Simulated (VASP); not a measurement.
Wanted: the native input for a VASP 6.6.1 run.

- Task: single point
- Functional: PBE
- Potentials or basis: VASP PAW PBE potentials, release 64 (Zr_sv, O)
- Cutoff: 600 eV
- k mesh: 8 × 8 × 8
- Occupations: gaussian, width 0.02 eV
- Spin: no spin polarisation
- Dipole correction: no
- Further INCAR settings: ALGO = Normal; EDIFF = 1e-06; NBANDS = 19

The structure of ZrO2 lies in POSCAR:

```
ZrO2
1.0
    0.0000000000      2.5579141796      2.5579141796
    2.5579141796      0.0000000000      2.5579141796
    2.5579141796      2.5579141796      0.0000000000
Zr O
1 2
Direct
    0.0000000000      0.0000000000      0.0000000000
    0.2500000000      0.2500000000      0.2500000000
    0.7500000000      0.7500000000      0.7500000000
```

The input as run:

INCAR

```
PREC = Accurate
ENCUT = 600
EDIFF = 1E-6
ISMEAR = 0
SIGMA = 0.02
LREAL = F
LASPH = T
NELM = 120
ALGO = Normal
ISIF = 2
LWAVE = F
LCHARG = T
GGA = PE
LELF = T
LVHAR = T
NBANDS = 19
GGA_COMPAT = F
```

KPOINTS

```
regular mesh
0
Gamma
  8 8 8
```

Potentials or basis: VASP PAW PBE potentials, release 64 (Zr_sv, O).

Run with:

```sh
$ cat potpaw_PBE.64/Zr_sv/POTCAR potpaw_PBE.64/O/POTCAR > POTCAR
$ mpirun -np 1 vasp_std > vasp.out
```

Results of the run:

| Item | Value |
| --- | --- |
| Pressure | 0.1 GPa |
| Band gap on the k mesh | 3.31 eV (least direct gap 3.74 eV) |

Wall time 24 s on 1 thread of AMD EPYC 7R13 Processor (Zen 3), with other jobs on the host, peak memory 0.14 GiB.
